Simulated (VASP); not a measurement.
# Rh in VASP: notebook, part 2 of 2

VASP 6.6.1. Earlier steps stand in the parts before.

### 4 Single point, PBE, collinear spin, ferromagnetic start

INCAR

```
SYSTEM = Rh
PREC = Accurate
ENCUT = 400
EDIFF = 1E-6
ISMEAR = 0
SIGMA = 0.1
LREAL = .False.
LASPH = .True.
NELM = 200
ALGO = Normal
ISIF = 2
LWAVE = .False.
LCHARG = .False.
ISPIN = 2
MAGMOM = 1
LORBIT = 11
LMAXMIX = 4
LDIPOL = .True.
IDIPOL = 3
DIPOL = 0.5 0.5 0.294
GGA = PE
NBANDS = 18
GGA_COMPAT = .False.
NELMDL = -8
```

KPOINTS

```
regular mesh
0
Gamma
  8 8 1
  0 0 0
```

POSCAR

```
Rh
1.0
    2.4272611681      0.1188159058      0.0000000000
   -0.2936993101      2.4123545993      0.0000000000
    0.0000000000      0.0000000000     23.8000000000
Rh
1
Direct
    0.5000000000      0.5000000000      0.2941176471
```

Potentials or basis: VASP PAW PBE potentials, release 64 (Rh_pv).

Started as:

```console
$ cat potpaw_PBE.64/Rh_pv/POTCAR > POTCAR
$ mpirun -np 1 vasp_std > vasp.out
```

OUTCAR:

```text
SYSTEM = Rh
   PREC = Accurate
   ENCUT = 400
   EDIFF = 1E-6
   ISMEAR = 0
   LREAL = .False.
   LASPH = .True.
   NELM = 200
   ISIF = 2
   ISPIN = 2
   LORBIT = 11
   GGA = PE
   NELMDL = -8

 ion  position               nearest neighbor table
   1  0.500  0.500  0.294-

  LATTYP: Found a base centered orthorhombic cell.
 ALAT       =     3.3104244936
 B/A-ratio  =     1.0749811096
 C/A-ratio  =     7.1894103146

  Lattice vectors:

 A1 = (   2.4272611681,   0.1188159058,   0.0000000000)
 A2 = (  -0.2936993101,   2.4123545993,   0.0000000000)
 A3 = (   0.0000000000,   0.0000000000,  23.8000000000)

Analysis of symmetry for initial positions (statically):
=====================================================================
 Subroutine PRICEL returns:
 Original cell was already a primitive cell.

 Routine SETGRP: Setting up the symmetry group for a
 base centered orthorhombic supercell.

 Subroutine GETGRP returns: Found  8 space group operations
 (whereof  4 operations were pure point group operations)
 out of a pool of  8 trial point group operations.

[... 632 lines left out ...]
      1     -49.6106      1.00000
      2     -49.5963      1.00000
      3     -49.5572      1.00000
      4      -9.3792      1.00000
      5      -9.1678      1.00000
      6      -5.7882      1.00000
[... 418 lines left out ...]
      5      -6.6039      1.00000
      6      -6.1276      1.00000
[... 10 lines left out ...]
     17      13.5486      0.00000
     18      13.5563      0.00000

------------------------ aborting loop because EDIFF is reached ----------------------------------------

 vacuum level on the upper side and lower side of the slab       (xc-potential included)        -0.154        -0.154

  FORCE on cell =-STRESS in cart. coord.  units (eV):
  Direction    XX          YY          ZZ          XY          YZ          ZX
  --------------------------------------------------------------------------------------
  -------------------------------------------------------------------------------------
  Total       -0.0103373     -0.0107698     -0.1181347     -0.0012593      0.0000000      0.0000000
  in kB       -0.1181412     -0.1230840     -1.3501211     -0.0143919      0.0000000      0.0000000
  external PRESSURE =      -0.5304488 kB  Pullay stress =       0.0000000 kB

 VOLUME and BASIS-vectors are now :
 -----------------------------------------------------------------------------
  energy-cutoff  :      400.00
  volume of cell :      140.19
      direct lattice vectors                 reciprocal lattice vectors
     2.427261168  0.118815906  0.000000000     0.409546234  0.049861428  0.000000000
    -0.293699310  2.412354599  0.000000000    -0.020171415  0.412076927  0.000000000
     0.000000000  0.000000000 23.800000000     0.000000000  0.000000000  0.042016807

 POSITION                                       TOTAL-FORCE (eV/Angst)
 -----------------------------------------------------------------------------------
      1.06678      1.26559      7.00000         0.000000      0.000000      0.000000
 -----------------------------------------------------------------------------------
    total drift:                                0.000000      0.000000      0.000213

  FREE ENERGIE OF THE ION-ELECTRON SYSTEM (eV)
  ---------------------------------------------------
  free  energy   TOTEN  =        -5.4139300026 eV

  energy  without entropy=       -5.4011569587  energy(sigma->0) =       -5.40754348

 vacuum level on the upper side and lower side of the slab         1.615         1.615

 total charge

# of ion       s       p       d       tot
------------------------------------------
    1        0.423   6.157   7.191  13.771

 magnetization (x)

# of ion       s       p       d       tot
------------------------------------------
    1        0.006  -0.001   0.407   0.413
```

OSZICAR:

```text
N       E                     dE             d eps       ncg     rms          rms(c)
DAV:   1     0.611710173703E+02    0.61171E+02   -0.77109E+03  1872   0.513E+02
DAV:   2    -0.425194010607E+01   -0.65423E+02   -0.61511E+02  1728   0.155E+02
DAV:   3    -0.552619609176E+01   -0.12743E+01   -0.12516E+01  1806   0.220E+01
[... 25 lines left out ...]
DAV:  29    -0.541392238842E+01   -0.17959E-04   -0.33434E-07  1372   0.170E-03    0.949E-04
DAV:  30    -0.541392632714E+01   -0.39387E-05   -0.53685E-08  1278   0.886E-04    0.557E-04
DAV:  31    -0.541392825187E+01   -0.19247E-05   -0.18036E-08  1322   0.738E-04    0.186E-04
DAV:  32    -0.541392958342E+01   -0.13315E-05   -0.70139E-09  1258   0.412E-04    0.164E-04
DAV:  33    -0.541393000260E+01   -0.41918E-06   -0.19536E-09  1306   0.203E-04
   1 F= -.54139300E+01 E0= -.54075435E+01  d E =-.127730E-01  mag=     0.4216
```

It took 2.6 min on 1 thread of Intel Xeon 8481C, shared host; peak memory 0.24 GiB.

Results:

| Property | Result |
| --- | --- |
| Free energy | -5.4139 eV |
| Net moment | 0.42 μB per cell |
| Site moments | Rh +0.41 μB |
| Valence electrons inside the program's atomic spheres | Rh 13.77 |

### 5 Summary

| cell | k mesh | cutoff (eV) | gap on the mesh (eV) | moment (μB) |
| --- | --- | --- | --- | --- |
| a = 2.430, b = 2.430, c = 23.800 Å, angles 90.0, 90.0, 93.9°, 1 atom | 22 × 22 × 1 | 520 | none | 0.00 |
| a = 2.430, b = 2.430, c = 23.800 Å, angles 90.0, 90.0, 94.1°, 1 atom | 22 × 22 × 1 | 520 | none | 0.00 |
| a = 2.430, b = 2.430, c = 23.800 Å, angles 90.0, 90.0, 94.1°, 1 atom | 8 × 8 × 1 | 400 | none | 0.42 |

Alike in all rows: task single point; level PBE; potentials or basis VASP PAW PBE potentials, release 64 (Rh_pv); spin collinear, ferromagnetic start; smearing gaussian 0.1 eV.

Total energies depend on the potentials used, so only differences within one code and one set of settings carry meaning.
